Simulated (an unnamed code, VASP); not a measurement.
This is a calculation of HgTe for VASP 6.6.1.

INCAR

```
SYSTEM = HgTe
ALGO = Normal
EDIFF = 1E-7
EDIFFG = -0.005
ENCUT = 600
GGA = RP
IBRION = 2
ISIF = 3
ISMEAR = -1
LASPH = .TRUE.
LCHARG = .FALSE.
LREAL = .FALSE.
LWAVE = .FALSE.
NELM = 80
NSW = 80
PREC = Accurate
SIGMA = 0.05
```

KPOINTS

```
k-points
0
G
  7 7 7
  0 0 0
```

Contents of POSCAR:

```
HgTe
1.0
    0.0000000000      3.2145000000      3.2145000000
    3.2145000000      0.0000000000      3.2145000000
    3.2145000000      3.2145000000      0.0000000000
Hg Te
1 1
Direct
    0.0000000000      0.0000000000      0.0000000000
    0.7500000000      0.7500000000      0.7500000000
```

Potentials or basis: VASP PAW PBE potentials, release 64 (Hg, Te).

Command:

```console
$ cat potpaw_PBE.64/Hg/POTCAR potpaw_PBE.64/Te/POTCAR > POTCAR
$ mpirun -np 1 vasp_std > vasp.out
```

**Question.** Translate it to the unnamed code. Potentials there: all-electron LAPW, scalar-relativistic.

**Answer.** As run (the cutoff follows the program's own potentials):

input.yaml

```yaml
crystal:
  lattice:
    - [0.0, 3.2145, 3.2145]
    - [3.2145, 0.0, 3.2145]
    - [3.2145, 3.2145, 0.0]
  atoms:
    - { symbol: Hg, position: [0.0, 0.0, 0.0] }
    - { symbol: Te, position: [0.75, 0.75, 0.75] }
kpoints:
  mp_grid: { grid: [7, 7, 7] }
scf:
  occupations: { method: fermi_dirac, width: 0.05 }
hamiltonian:
  xc: rpbe
  pseudopotentials: { kind: all_electron, lapw: { basis_error: 0.001 } }
output:
  forces: true
  stress: true
relax:
  f_tol: 0.005
  max_steps: 60
  cell: {}
```

Potentials or basis: all-electron LAPW, scalar-relativistic.

Run with:

```sh
$ dft run input.yaml --threads 1 --pin off --max-ram 3072MiB --backend cpu --events-out ev --progress --plain --runs-dir out
```

Both were run:

|  | VASP | unnamed code | unnamed code less VASP |
| --- | --- | --- | --- |
| relaxed volume (Å³/atom) | 38.62 | 38.58 | -0.038 |
| relaxed cell length with the largest relative difference (Å) | 4.780 | 4.779 | -0.0016 |

VASP's potentials were made for PBE, not for RPBE. The unnamed code ran all-electron here, and VASP with PAW potentials.

Spin-orbit coupling is off throughout. Noted on VASP's run: the volume moved by over 15 %. Noted on the unnamed code's run: the volume moved by over 15 %.

How long it took:

|  | VASP | unnamed code |
| --- | --- | --- |
| wall time | not given | 113 s |
| run on | 1 core | 1 thread |
| processor | Intel Xeon 8259CL | Intel Xeon at 2.5 GHz (Skylake/Cascade Lake) |
| launch command | `mpirun -np 1 vasp_std > vasp.out` | `dft run input.yaml --threads 1 --pin off --max-ram 3072MiB --backend cpu --events-out ev --progress --plain --runs-dir out` |

Each time is that of a single run on a shared host, so it is rough. The unnamed code's time covers its whole relaxation, of 5 steps. The unnamed code was a development build.
